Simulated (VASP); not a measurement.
Write the native input for VASP 6.6.1 that does the following.

```
Task                   : single point
Functional             : PBE
Potentials or basis    : VASP PAW PBE potentials, release 64 (Li_sv, H)
Cutoff                 : 750 eV
k mesh                 : 5 × 5 × 5
Occupations            : gaussian, width 0.2 eV
Spin                   : no spin polarisation
Dipole correction      : no
Further INCAR settings : ALGO = Normal; EDIFF = 1e-06; NBANDS = 14
```

The structure of Li3H2 lies in POSCAR:

```
Li3H2
1.0
    3.7980302737      0.0000000000      0.0000000000
    0.0000000000      3.7980302737      0.0000000000
    0.0000000000      0.0000000000      3.7980302737
Li H
3 2
Direct
    0.5000000000      0.0000000000      0.0000000000
    0.0000000000      0.5000000000      0.0000000000
    0.0000000000      0.0000000000      0.5000000000
    0.5000000000      0.5000000000      0.5000000000
    0.0000000000      0.0000000000      0.0000000000
```

The cell was generated, and may not be a known phase.

The input as run:

INCAR

```
PREC = Accurate
ENCUT = 750
EDIFF = 1E-6
ISMEAR = 0
SIGMA = 0.2
LREAL = False
LASPH = True
NELM = 120
ALGO = Normal
ISIF = 2
LWAVE = False
LCHARG = True
GGA = PE
LELF = True
LVHAR = True
NBANDS = 14
GGA_COMPAT = False
```

KPOINTS

```
regular mesh
0
Gamma
  5 5 5
```

Potentials or basis: VASP PAW PBE potentials, release 64 (Li_sv, H).

Launch:

```console
$ cat potpaw_PBE.64/Li_sv/POTCAR potpaw_PBE.64/H/POTCAR > POTCAR
$ mpirun -np 1 vasp_std > vasp.out
```

Results of the run:

```yaml
Pressure: 0.2 GPa
Band_gap_on_the_k_mesh: zero (an odd number of electrons rules out a gap without spin polarisation)
```

Run time: 9.5 s on 1 thread of Intel(R) Xeon(R) Processor (Emerald Rapids), on a shared host, peak memory 0.19 GiB.
